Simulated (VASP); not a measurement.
Crystal: In2SbN.

```
N Sb In
1.0
     3.92272    0.00000    0.00000
    -1.96136    3.39718    0.00000
     0.00000    0.00000    7.17967
N Sb In
1 1 2
Direct
  0.66667 0.33333 0.00055
  0.33333 0.66667 0.47888
  0.66667 0.33333 0.70067
  0.33333 0.66667 0.06990
```

Base run:

- Program: VASP 6.6.1
- Functional: r2SCAN
- Potentials or basis: VASP PAW PBE potentials, release 64 (N, Sb, In_d)
- Cutoff: 660 eV
- k mesh: 6 × 6 × 4
- Occupations: fermi-dirac, width 0.02 eV
- Spin: no spin polarisation

Its results: band gap on the k mesh zero (band 18 reaches 7.65 eV, above the bottom of band 19 at 6.71 eV); pressure -0.4 GPa; largest force 0.060 eV/Å.

**Question.** The run is repeated on the same cell with these changes: functional from r2SCAN to PBE; cutoff from 660 eV to 600 eV. What comes out?

**Answer.** Band gap on the k mesh zero (band 18 reaches 7.73 eV, above the bottom of band 19 at 6.63 eV); pressure 2.1 GPa; largest force 0.169 eV/Å.

Caveats: spin-orbit coupling is left out, which moves the levels of the heavy elements; the PAW data sets were made with another functional, which shifts forces and pressure a little (some runs).

Wall times with 4 atoms in the input: PBE single point, 55 s; r2SCAN single point, 5 min. They ran on one MPI rank of Intel Xeon 6975P-C. Launch command: `mpirun -np 1 vasp_std > vasp.out`. The times give a sense of scale, and aren't a controlled comparison. The hosts were shared with other jobs, which can slow a run.
